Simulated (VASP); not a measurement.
Here is a VASP 6.6.1 calculation.

File INCAR:

```
SYSTEM = ZrC
ALGO = Normal
EDIFF = 1E-7
ENCUT = 520
GGA = PE
ISIF = 2
ISMEAR = 0
LASPH = .True.
LCHARG = .False.
LREAL = .False.
LWAVE = .False.
NBANDS = 24
NELM = 100
PREC = Accurate
SIGMA = 0.1
```

KPOINTS

```
k-points
0
Gamma
  12 12 8
  0 0 0
```

Contents of POSCAR:

```
ZrC
1.0
    3.5019366540      0.0000000000      0.0000000000
   -1.7509683270      3.1805612086      0.0000000000
    0.0000000000      0.0000000000      5.3598816996
Zr C
2 2
Direct
    0.3262743079      0.6525486259      0.2338275630
    0.6737256921      0.3474513741      0.7338275630
   -0.0561111645     -0.1122223291      0.0161724370
    0.0561111645      0.1122223291      0.5161724370
```

Potentials or basis: VASP PAW PBE potentials, release 64 (Zr_sv, C).

Launch:

```sh
$ cat potpaw_PBE.64/Zr_sv/POTCAR potpaw_PBE.64/C/POTCAR > POTCAR
$ mpirun -np 1 vasp_std > vasp.out
```

Task: Estimate the pressure.

Result: -12.9 GPa.

Task: What does it give for the band gap on the k mesh?

Result: Zero (bands 16 and 17 overlap by 0.29 eV).

Task: What does it give for the largest force?

Result: 1.652 eV/Å.

Forces in eV/Å, atoms in the order of the input:
```
Zr   0.000  0.672  0.571
Zr   0.000 -0.672  0.571
C    0.000  1.550 -0.571
C    0.000 -1.550 -0.571
```

Caveat: the cell differs from its parent crystal (strained and its atoms moved); the stress differs along the axes, from -26 to -2 GPa; forces of over 1 eV/Å act on the atoms, so gaps and moduli don't describe the material at rest.

The PBE single point behind this (4 atoms in its input) took 5.4 min (wall time) on one MPI rank of Intel Xeon Platinum 8259CL (Skylake/Cascade Lake). The host was shared with other jobs, which can slow a run.
